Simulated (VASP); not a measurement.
Mn: relaxation of cell and atoms with PBE

Mn:

```
CELL_PARAMETERS angstrom
2.48120 0.00000 0.00000
-1.24060 2.14879 0.00000
0.00000 0.00000 4.01596
ATOMIC_POSITIONS crystal
Mn 0.33333 0.66667 0.25000
Mn 0.66667 0.33333 0.75000
```

This isn't the form of Mn at room conditions, which is a 58-atom cubic cell.

- Program: VASP 6.6.1
- Task: relaxation of cell and atoms
- Functional: PBE
- Potentials or basis: VASP PAW PBE potentials, release 64 (Mn_pv)
- Cutoff: 600 eV
- k mesh: 21 × 21 × 10
- Occupations: gaussian, width 0.1 eV
- Spin: no spin polarisation
- Dipole correction: no
- Further INCAR settings: ALGO = Fast; EDIFF = 1e-06; IBRION = 2; EDIFFG = -0.01; NSW = 80; ISIF = 3

```
Relaxed volume                        : 10.70 Å³/atom
Relaxed cell                          : a = 2.481 Å, b = 2.481 Å, c = 4.014 Å, α = 90.00°, β = 90.00°, γ = 120.00°
Space group after relaxing (to 0.1 Å) : P6_3/mmc (No. 194)
Energy gained by relaxing             : 0.0 meV/atom
Ionic steps                           : 3
Pressure after relaxing               : 0.0 GPa
Band gap on the k mesh                : zero (bands 13 and 14 overlap by 2.17 eV)
```

Stress tensor (GPa, compression positive):
```
 0.09  0.00  0.00
 0.00  0.09  0.00
 0.00  0.00 -0.09
```

Final structure:
```xyz
2
Lattice="2.4809 0.0000 0.0000 -1.2404 2.1485 0.0000 0.0000 0.0000 4.0143" Properties=species:S:1:pos:R:3 pbc="T T T"
Mn    0.0000    1.4323    1.0036
Mn    1.2404    0.7162    3.0107
```

Levels at points of the mesh, in eV from the Fermi level:
```
           k point  band 9  band 10  band 11  band 12  band 13  band 14  band 15  band 16  band 17
(0.00, 0.00, 0.00)   -0.97    -0.95    -0.95    -0.47    -0.47     0.05     0.05     0.75     1.62
(0.00, 0.00, 0.50)   -1.54    -1.54    -1.03    -1.03    -1.03    -1.03     1.20     1.20     1.20
```

Run time: 2.9 min on 1 thread of Intel(R) Xeon(R) Platinum 8259CL CPU @ 2.50GHz (Skylake/Cascade Lake), on a shared host, peak memory 0.22 GiB.

Caveat: the run has no spin polarisation. Spin polarisation is off, so any magnetic state and its effect on volume and gap are missing.
